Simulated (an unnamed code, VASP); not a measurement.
## Ga2O3 in VASP and in the unnamed code

```
Ga O
1.0
     6.10700   -1.51855    0.00000
     6.10700    1.51855    0.00000
    -1.38599    0.00000    5.63001
Ga O
4 6
Cartesian
  3.2184 0.0000 3.8621
  7.6096 0.0000 1.7679
  10.8240 0.0000 1.1564
  0.0041 0.0000 4.4736
  5.1267 0.0000 4.1853
  5.7013 0.0000 1.4447
  9.4919 0.0000 2.4592
  1.3361 0.0000 3.1708
  8.9710 0.0000 5.0118
  1.8570 0.0000 0.6182
```

Alike in both runs: task single point; functional PBE; k mesh 9 × 9 × 5; occupations gaussian, width 0.012 eV; no spin polarisation.

|  | VASP | unnamed code |
| --- | --- | --- |
| version | VASP 6.6.1 | unnamed code |
| potentials or method | VASP PAW PBE potentials, release 64 (Ga_d, O) | unnamed-code PAW |
| plane-wave cutoff (eV) | 520 | 420 |
| valence electrons in the cell | 88 | 88 |

VASP gave:

* gap on the k mesh at the Fermi level (eV): 2.42
* least direct gap on the mesh (eV): 2.44
* pressure (GPa): 10.2
* traceless stress, the component that is largest in VASP (GPa): 0.78
* rms of the force components (eV/Å): 0.087

What did the unnamed code give for the same quantities?

gap on the k mesh at the Fermi level (eV): 2.44; least direct gap on the mesh (eV): 2.46; pressure (GPa): 9.6; traceless stress, the component that is largest in VASP (GPa): 0.67; rms of the force components (eV/Å): 0.082.

Atom by atom the forces differ by 0.010 eV/Å (rms over components).

Noted on the unnamed code's run: odd divisions of the mesh miss points on the zone boundary, where band edges often lie, so the gap on the mesh can be too wide.

Time and hardware:

- unnamed code: 10 s of wall time on 4 threads of an Intel Xeon at 2.7 GHz, started by `dft run input.yaml --threads 4 --pin off --max-ram 11264MiB --backend cpu --events-out ev --progress --plain --runs-dir out`.

Each time is that of a single run on a shared host, so it is rough. A time includes anything else that the run computed. The unnamed code was a development build.
